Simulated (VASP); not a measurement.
A run of VASP 6.6.1 is set up as follows.

The input INCAR:

```
SYSTEM = PbS2
PREC = Accurate
ENCUT = 500
EDIFF = 1E-6
ISMEAR = -5
SIGMA = 0.1
LREAL = .FALSE.
LASPH = .TRUE.
NELM = 120
ALGO = Normal
ISIF = 2
LWAVE = .FALSE.
LCHARG = .TRUE.
GGA = PS
LELF = .TRUE.
LVHAR = .TRUE.
NBANDS = 20
GGA_COMPAT = .FALSE.
```

KPOINTS

```
regular mesh
0
G
  6 6 6
  0 0 0
```

The input POSCAR:

```
PbS2
1.0
    1.9098773987      1.1026682303      5.8973836042
   -1.9098773987      1.1026682303      5.8973836042
    0.0000000000     -2.2053364605      5.8973836042
Pb S
1 2
Direct
    0.0000000000      0.0000000000      0.0000000000
    0.2472450479      0.2472450479      0.2472450479
    0.7527549521      0.7527549521      0.7527549521
```

Potentials or basis: VASP PAW PBE potentials, release 64 (Pb_d, S).

Command:

```bash
$ cat potpaw_PBE.64/Pb_d/POTCAR potpaw_PBE.64/S/POTCAR > POTCAR
$ mpirun -np 1 vasp_std > vasp.out
```

What does it give for the largest force?

0.027 eV/Å.

Predict the pressure.

-0.2 GPa.

Predict the band gap on the k mesh.

0.06 eV (least direct gap 0.27 eV).

Forces in eV/Å, atoms in the order of the input:
```
Pb   0.000  0.000  0.000
S    0.000  0.000 -0.027
S    0.000  0.000  0.027
```

Caveat: the PAW data sets were made with another functional, which shifts forces and pressure a little; spin-orbit coupling is left out, which moves the levels of the heavy elements. A k mesh can miss the band edges.

Run time: the PBEsol single point behind this (3 atoms in its input) took 55 s (wall time) on one MPI rank of Intel Xeon 8481C. The host was shared with other jobs.
